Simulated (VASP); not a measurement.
# BeS (R3m) in VASP: notebook

Runs on BeS. Level: HSE06. Tasks: single point.

Program: VASP 6.6.1. These are calculated values, not measurements. Logs are shortened: lines on timing, memory, paths and dates and some standing lists are left out, and cuts for length are marked.

## (1) The cell of the first run

It takes space group R3m (No. 160, trigonal). The conventional cell has a = 3.546 Å, b = 3.546 Å, c = 8.344 Å, α = 90.00°, β = 90.00°, γ = 120.00°. Be (site symmetry 3m) has 4 S at 2.10 to 2.16 Å within 2.8 Å. Within 2.8 Å of S (site symmetry 3m) lie 4 Be at 2.10 to 2.16 Å.

## (2) Single point, HSE06 (epitaxial 111 strain +3.0%)

File POSCAR:

```
BeS
1.0
   -0.0657638974      2.4415715199      2.4415715199
    2.4415715199     -0.0657638974      2.4415715199
    2.4415715199      2.4415715199     -0.0657638974
Be S
1 1
Direct
   -0.0011243167     -0.0011243167     -0.0011243167
    0.2511243167      0.2511243167      0.2511243167
```

File INCAR.step1:

```
  PREC = Accurate
  ENCUT = 520
  EDIFF = 1E-5
  ISMEAR = 0
  SIGMA = 0.01
  LREAL = F
  LASPH = T
  NELM = 60
  ALGO = Normal
  ISIF = 2
  LWAVE = T
  LCHARG = F
  GGA = PE
  NBANDS = 11
```

File INCAR.step2:

```
  PREC = Accurate
  ENCUT = 520
  EDIFF = 1E-7
  ISMEAR = 0
  SIGMA = 0.01
  LREAL = F
  LASPH = T
  NELM = 60
  ALGO = Normal
  ISIF = 2
  LWAVE = F
  LCHARG = F
  GGA = PE
  LHFCALC = T
  HFSCREEN = 0.2079
  PRECFOCK = Normal
  ISTART = 1
  NBANDS = 11
```

File KPOINTS:

```
Automatic mesh
0
Gamma
  6 6 6
```

Potentials or basis: VASP PAW PBE potentials, release 64 (Be, S).

Launch:

```
> cat potpaw_PBE.64/Be/POTCAR potpaw_PBE.64/S/POTCAR > POTCAR
> cp INCAR.step1 INCAR
> mpirun -np 1 vasp_std > vasp.out
> cp INCAR.step2 INCAR
> mpirun -np 1 vasp_std > vasp.out
```

OUTCAR:

```text
PREC = Accurate
   ENCUT = 520
   EDIFF = 1E-7
   ISMEAR = 0
   LREAL = F
   LASPH = T
   NELM = 60
   ISIF = 2
   GGA = PE
   LHFCALC = T
   HFSCREEN = 0.2079
   PRECFOCK = Normal
   ISTART = 1

 ion  position               nearest neighbor table
   1  0.999  0.999  0.999-   2 2.10   2 2.16   2 2.16   2 2.16
   2  0.251  0.251  0.251-   1 2.10   1 2.16   1 2.16   1 2.16

  LATTYP: Found a trigonal (rhomboedric) cell.
 ALAT       =     3.4535297688
 COS(alpha) =     0.4728933894

  Lattice vectors:

 A1 = (  -0.0657638974,   2.4415715199,   2.4415715199)
 A2 = (   2.4415715199,  -0.0657638974,   2.4415715199)
 A3 = (   2.4415715199,   2.4415715199,  -0.0657638974)

Analysis of symmetry for initial positions (statically):
=====================================================================
 Subroutine PRICEL returns:
 Original cell was already a primitive cell.

 Routine SETGRP: Setting up the symmetry group for a
 trigonal (rhombohedral) supercell.

 Subroutine GETGRP returns: Found  6 space group operations
 (whereof  6 operations were pure point group operations)
 out of a pool of 12 trial point group operations.

The static configuration has the point symmetry C_3v.

Analysis of symmetry for dynamics (positions and initial velocities):
=====================================================================
 Subroutine PRICEL returns:
 Original cell was already a primitive cell.

 Routine SETGRP: Setting up the symmetry group for a
 trigonal (rhombohedral) supercell.

 Subroutine GETGRP returns: Found  6 space group operations
 (whereof  6 operations were pure point group operations)
 out of a pool of 12 trial point group operations.

The dynamic configuration has the point symmetry C_3v.

 Subroutine INISYM returns: Found  6 space group operations
 (whereof  6 operations are pure point group operations),
 and found     1 'primitive' translations

----------------------------------------------------------------------------------------

                                     Primitive cell

  volume of cell :      30.2856

  direct lattice vectors                    reciprocal lattice vectors
    -0.065763897  2.441571520  2.441571520    -0.196692594  0.202137173  0.202137173
     2.441571520 -0.065763897  2.441571520     0.202137173 -0.196692594  0.202137173
     2.441571520  2.441571520 -0.065763897     0.202137173  0.202137173 -0.196692594

  length of vectors
     3.453529769  3.453529769  3.453529769     0.346996902  0.346996902  0.346996902

  position of ions in fractional coordinates (direct lattice)
     0.998875683  0.998875683  0.998875683
     0.251124317  0.251124317  0.251124317

  ion indices of the primitive-cell ions
   primitive index   ion index
                 1           1
                 2           2

----------------------------------------------------------------------------------------

 KPOINTS: Automatic mesh

Automatic generation of k-mesh.
 Grid dimensions read from file:
 generate k-points for:    6    6    6

 Generating k-lattice:

  Cartesian coordinates                     Fractional coordinates (reciprocal lattice)
    -0.032782099  0.033689529  0.033689529     0.166666667  0.000000000  0.000000000
     0.033689529 -0.032782099  0.033689529     0.000000000  0.166666667  0.000000000
     0.033689529  0.033689529 -0.032782099     0.000000000  0.000000000  0.166666667

  Length of vectors
     0.057832817  0.057832817  0.057832817

  Shift w.r.t. Gamma in fractional coordinates (k-lattice)
     0.000000000  0.000000000  0.000000000

 Subroutine IBZKPT returns following result:
 ===========================================

 Found     32 irreducible k-points:

 Following reciprocal coordinates:
            Coordinates               Weight
  0.000000  0.000000  0.000000      1.000000
  0.166667  0.000000  0.000000      6.000000
  0.333333 -0.000000 -0.000000      6.000000
  0.500000  0.000000 -0.000000      3.000000
  0.166667  0.166667  0.000000      6.000000
  0.333333  0.166667 -0.000000     12.000000
[... 16 lines left out ...]
  0.500000  0.500000  0.166667      6.000000
 -0.333333  0.500000  0.166667     12.000000
 [... further k-points ...]
   k-points           NKPTS =     32   k-points in BZ     NKDIM =    216   number of bands    NBANDS=     11
   number of dos      NEDOS =    301   number of ions     NIONS =      2
   total plane-waves  NPLWV =  21952
   dimension x,y,z NGX =    28 NGY =   28 NGZ =   28
   dimension x,y,z NGXF=    56 NGYF=   56 NGZF=   56
   ions per type =               1   1
   NGX,Y,Z   is equivalent  to a cutoff of  13.48, 13.48, 13.48 a.u.
   NGXF,Y,Z  is equivalent  to a cutoff of  26.96, 26.96, 26.96 a.u.
 SYSTEM =  unknown system
   PREC   = accura    normal or accurate (medium, high low for compatibility)
   ISTART =      1    job   : 0-new  1-cont  2-samecut
   ICHARG =      0    charge: 1-file 2-atom 10-const
   ISPIN  =      1    spin polarized calculation?
   LNONCOLLINEAR =      F non collinear calculations
   LSORBIT =      F    spin-orbit coupling
   LASPH  =      T    aspherical Exc in radial PAW
   ENCUT  =  520.0 eV  38.22 Ry    6.18 a.u.   6.42  6.42  6.42*2*pi/ulx,y,z
   NELM   =     60;   NELMIN=  2; NELMDL=  0     # of ELM steps
   EDIFF  = 0.1E-06   stopping-criterion for ELM
   LREAL  =      F    real-space projection
   EDIFFG = 0.1E-05   stopping-criterion for IOM
   NSW    =      0    number of steps for IOM
   IBRION =     -1    ionic relax: 0-MD 1-quasi-New 2-CG
   NFREE  =      0    steps in history (QN), initial steepest desc. (CG)
   ISIF   =      2    stress and relaxation
   ISYM   =      3    0-nonsym 1-usesym 2-fastsym
   POTIM  = 0.5000    time-step for ionic-motion
   TEBEG  =    0.0;   TEEND  =   0.0 temperature during run
   PSTRESS=    0.0 pullay stress
   NELECT =       8.0000    total number of electrons
   NUPDOWN=      -1.0000    fix difference up-down
   EMIN   =  10.00;   EMAX   =-10.00  energy-range for DOS
   EFERMI =   0.00;   METHOD = LEGACY
   ISMEAR =     0;   SIGMA  =   0.01  broadening in eV -4-tet -1-fermi 0-gaus
   EFERMI_NEDOS =   21; number of points for ismear=-14 and -15
   IALGO  =     38    algorithm
   IMIX   =      1    mixing-type and parameters
     AMIX     =   0.40;   BMIX     =  1.00
     AMIX_MAG =   1.60;   BMIX_MAG =  1.00
  volume/ion in A,a.u.               =      15.14       102.19
  Fermi-wavevector in a.u.,A,eV,Ry     =   1.050412  1.984990 15.012192  1.103365
  Thomas-Fermi vector in A             =   2.185414
   LORBIT       =      0    0 simple, 1 ext, 2 COOP (PROOUT), +10 PAW based schemes
   GGA     = PE    functional components
   LHFCALC =     T    Hartree Fock is set to
   PRECFOCK=normal    Normal, Fast or Accurate (Low or Medium for compatibility)
   ENCUT4O =  -1.0   cutoff for four orbital integrals eV
   NKREDX  =     1    reduce k-point grid by
   NKREDY  =     1    reduce k-point grid by
   NKREDZ  =     1    reduce k-point grid by
   AEXX    =    0.2500 exact exchange contribution
   HFSCREEN=    0.2079 screening length (either q_TF or 0.3 A-1)
   HFSCREENC=   0.2079 screening length for correlation (either q_TF or 0.3 A-1)
   ENCUTFOCK=  -1.0 apply spherical cutoff to Coloumb kernel
   IVDW    =     0    specifies the selected vdW correction
   LEPSILON=     F    determine dielectric tensor
   LRPA    =     F    only Hartree local field effects (RPA)
 non-spin polarized calculation
 Gauss-broadening in eV      SIGMA  =   0.01
  energy-cutoff  :      520.00
  volume of cell :       30.29
 maximum number of plane-waves:       845
 NGX is ok and might be reduce to    28
  NGX = 20; NGY = 20; NGZ = 20

 number of electron       8.0000001 magnetization

 Free energy of the ion-electron system (eV)
  ---------------------------------------------------
  ext. energy  EPLUGINS =         0.00000000
  ---------------------------------------------------
  free energy    TOTEN  =       -11.34297062 eV

  energy without entropy =      -11.34297062  energy(sigma->0) =      -11.34297062

 E-fermi :   3.2072     XC(G=0):  -7.8949

 val. band max:        3.0702016617   @ k =   0.0000   0.0000   0.0000
 cond. band min:       7.0762960960   @ k =   0.5000   0.5000   0.0000
 fundamental gap:      4.0060944344
 Fermi energy:         3.2071740535

 k-point     1 :       0.0000    0.0000    0.0000
  band No.  band energies     occupation
      1     -11.7489      2.00000
      2       2.8459      2.00000
      3       2.8459      2.00000
      4       3.0702      2.00000
      5       9.2557      0.00000
      6       9.6235      0.00000
      7       9.6235      0.00000
      8      10.3796      0.00000
      9      17.0669      0.00000
     10      17.0669      0.00000
     11      18.7224      0.00000

 k-point     2 :       0.1667    0.0000    0.0000
  band No.  band energies     occupation
      1     -11.4417      2.00000
      2       0.9454      2.00000
      3       2.5648      2.00000
      4       2.7249      2.00000
      5       9.4814      0.00000
      6      10.1742      0.00000
      7      10.6387      0.00000
      8      11.6039      0.00000
      9      16.0218      0.00000
     10      16.2801      0.00000
     11      18.6003      0.00000

 k-point     3 :       0.3333   -0.0000   -0.0000
  band No.  band energies     occupation
      1     -10.6873      2.00000
      2      -1.7988      2.00000
      3       2.1111      2.00000
      4       2.2075      2.00000
      5       9.4397      0.00000
      6      10.6620      0.00000
      7      11.0287      0.00000
      8      14.2449      0.00000
      9      16.5510      0.00000
     10      17.1452      0.00000
     11      18.2773      0.00000
[... 267 lines left out ...]
 k-point    23 :       0.5000    0.5000    0.1667
  band No.  band energies     occupation
      1      -9.7109      2.00000
      2      -1.9929      2.00000
      3      -0.1492      2.00000
      4       0.4218      2.00000
      5       7.9104      0.00000
      6      10.3840      0.00000
      7      14.4502      0.00000
      8      14.7424      0.00000
      9      18.5852      0.00000
     10      19.8492      0.00000
     11      20.5662      0.00000

 k-point    24 :      -0.3333    0.5000    0.1667
  band No.  band energies     occupation
      1      -9.5593      2.00000
      2      -1.8626      2.00000
      3      -0.5454      2.00000
      4      -0.2155      2.00000
      5       9.0708      0.00000
      6      10.7586      0.00000
      7      13.8980      0.00000
      8      14.7568      0.00000
      9      18.3705      0.00000
     10      18.6940      0.00000
     11      21.2447      0.00000

 [... further k-points ...]

------------------------ aborting loop because EDIFF is reached ----------------------------------------

  FORCE on cell =-STRESS in cart. coord.  units (eV):
  Direction    XX          YY          ZZ          XY          YZ          ZX
  --------------------------------------------------------------------------------------
  -------------------------------------------------------------------------------------
  Total       -0.9764282     -0.9764282     -0.9764282      0.3941130      0.3941130      0.3941130
  in kB      -51.6553378    -51.6553378    -51.6553378     20.8495023     20.8495023     20.8495023
  external PRESSURE =     -51.6553378 kB  Pullay stress =       0.0000000 kB

 VOLUME and BASIS-vectors are now :
 -----------------------------------------------------------------------------
  energy-cutoff  :      520.00
  volume of cell :       30.29
      direct lattice vectors                 reciprocal lattice vectors
    -0.065763897  2.441571520  2.441571520    -0.196692594  0.202137173  0.202137173
     2.441571520 -0.065763897  2.441571520     0.202137173 -0.196692594  0.202137173
     2.441571520  2.441571520 -0.065763897     0.202137173  0.202137173 -0.196692594

 POSITION                                       TOTAL-FORCE (eV/Angst)
 -----------------------------------------------------------------------------------
      4.81196      4.81196      4.81196        -0.001910     -0.001910     -0.001910
      1.20976      1.20976      1.20976         0.001910      0.001910      0.001910
 -----------------------------------------------------------------------------------
    total drift:                               -0.000006     -0.000006     -0.000006

  FREE ENERGIE OF THE ION-ELECTRON SYSTEM (eV)
  ---------------------------------------------------
  free  energy   TOTEN  =       -11.3429706237 eV

  energy  without entropy=      -11.3429706237  energy(sigma->0) =      -11.34297062
```

Wall time 14 min (1 thread of Oxide Virtual Turin-like, shared host); peak memory 0.23 GiB.

What came out:

```yaml
Free_energy: -11.3430 eV
Pressure: -5.2 GPa
Largest_force: 0.003 eV/Å
Band_gap_on_the_k_mesh: 4.01 eV (least direct gap 6.19 eV)
```

Forces in eV/Å, atoms in the order of the input:
```
Be  -0.002 -0.002 -0.002
S    0.002  0.002  0.002
```

Caveat: the cell differs from its parent crystal (epitaxial 111 strain +3.0%); the cell stands under tension; the PAW data sets were made with another functional, which shifts forces and pressure a little. A k mesh can miss the band edges.

## (3) Single point, HSE06 (epitaxial 111 strain +4.0%)

File POSCAR:

```
BeS
1.0
   -0.0875525199      2.4441259597      2.4441259597
    2.4441259597     -0.0875525199      2.4441259597
    2.4441259597      2.4441259597     -0.0875525199
Be S
1 1
Direct
   -0.0014477781     -0.0014477781     -0.0014477781
    0.2514477781      0.2514477781      0.2514477781
```

File INCAR.step1:

```
  ALGO = Normal
  EDIFF = 1E-5
  ENCUT = 520
  GGA = PE
  ISIF = 2
  ISMEAR = 0
  LASPH = True
  LCHARG = False
  LREAL = False
  LWAVE = True
  NBANDS = 11
  NELM = 100
  PREC = Accurate
  SIGMA = 0.01
```

File INCAR.step2:

```
  ALGO = Normal
  EDIFF = 1E-6
  ENCUT = 520
  GGA = PE
  HFSCREEN = 0.2079
  ISIF = 2
  ISMEAR = 0
  ISTART = 1
  LASPH = True
  LCHARG = False
  LHFCALC = True
  LREAL = False
  LWAVE = False
  NBANDS = 11
  NELM = 100
  PREC = Accurate
  PRECFOCK = Normal
  SIGMA = 0.01
```

File KPOINTS:

```
k-points
0
Gamma
  6 6 6
```

Potentials or basis: VASP PAW PBE potentials, release 64 (Be, S).

Launch:

```
> cat potpaw_PBE.64/Be/POTCAR potpaw_PBE.64/S/POTCAR > POTCAR
> cp INCAR.step1 INCAR
> mpirun -np 1 vasp_std > vasp.out
> cp INCAR.step2 INCAR
> mpirun -np 1 vasp_std > vasp.out
```

Wall time 9.8 min (1 thread of Oxide Virtual Turin-like, shared host); peak memory 0.23 GiB.

Results (log left out):

| Quantity | Value |
| --- | --- |
| Free energy | -11.3138 eV |
| Pressure | -6.3 GPa |
| Band gap on the k mesh | 3.99 eV (least direct gap 5.96 eV) |

Stress tensor (GPa, compression positive):
```
-6.30  2.67  2.67
 2.67 -6.30  2.67
 2.67  2.67 -6.30
```

Levels at points of the mesh, in eV from the valence-band top:
```csv
k point,band 2,band 3,band 4,band 5,band 6,band 7
"(0.00, 0.00, 0.00)",-0.27,-0.27,0.00,5.96,6.47,6.47
"(0.50, 0.00, 0.00)",-6.04,-1.14,-1.06,6.25,7.46,7.93
"(0.50, 0.50, 0.00)",-5.32,-2.99,-2.56,3.99,5.87,13.44
"(0.50, 0.50, 0.50)",-6.00,-1.45,-1.45,5.72,7.34,7.34
```

Caveat: the cell differs from its parent crystal (epitaxial 111 strain +4.0%); the cell stands under tension; the PAW data sets were made with another functional, which shifts forces and pressure a little. A k mesh can miss the band edges.
